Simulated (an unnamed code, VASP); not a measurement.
**In3Sb2As: VASP beside the unnamed code**

```
In Sb As
1.0
     3.01363    0.00000    0.00000
     0.00000   18.39457    0.00000
     0.00000    0.00000    3.01104
In Sb As
3 2 1
Cartesian
  0.0000 0.0000 -0.4813
  0.0000 6.2543 -0.2735
  0.0000 12.1402 -0.2735
  0.0000 3.1246 2.6686
  0.0000 15.2700 2.6686
  0.0000 9.1973 2.4659
```

Alike in both runs: functional PBE; k mesh 6 × 1 × 6; occupations gaussian, width 0.1 eV; no spin polarisation.

The unnamed code relaxed the structure, and its values are those at the end. VASP's run is a single point on that final structure, the one shown.

```csv
,VASP,unnamed code
version,VASP 6.6.1,unnamed code
potentials or method,"VASP PAW PBE potentials, release 64 (In_d, Sb, As)","scalar-relativistic, plane waves, PAW"
plane-wave cutoff (eV),520,420
valence electrons in the cell,54,84
```

```tsv
	VASP	unnamed code	unnamed code less VASP
gap on the k mesh at the Fermi level (eV)	none	none	-
pressure (GPa)	0.1	0.1	0.00
rms of the force components (eV/Å)	0.013	0.013	+0.0005
```

A gap of «none» marks a metal or a gap that the smearing closes. VASP's potentials hold 54 valence electrons a cell and the unnamed code's 84, so a difference there can come from the potentials and not from the codes.

Spin-orbit coupling is off throughout.

How long it took:

|  | VASP | unnamed code |
| --- | --- | --- |
| wall time | not given | 167 s |
| run on | 1 core | 1 thread |
| processor | Intel Xeon 6975P-C (Granite Rapids) | Arm Neoverse V1 |
| launch command | `mpirun -np 1 vasp_std > vasp.out` | `dft run input.yaml --threads 1 --pin off --max-ram 2560MiB --backend cpu --events-out ev --progress --plain --runs-dir out` |

Each time is that of a single run on a host shared with other jobs, which can slow it. The unnamed code's time covers its whole relaxation, of 9 steps. The unnamed code was a development build.
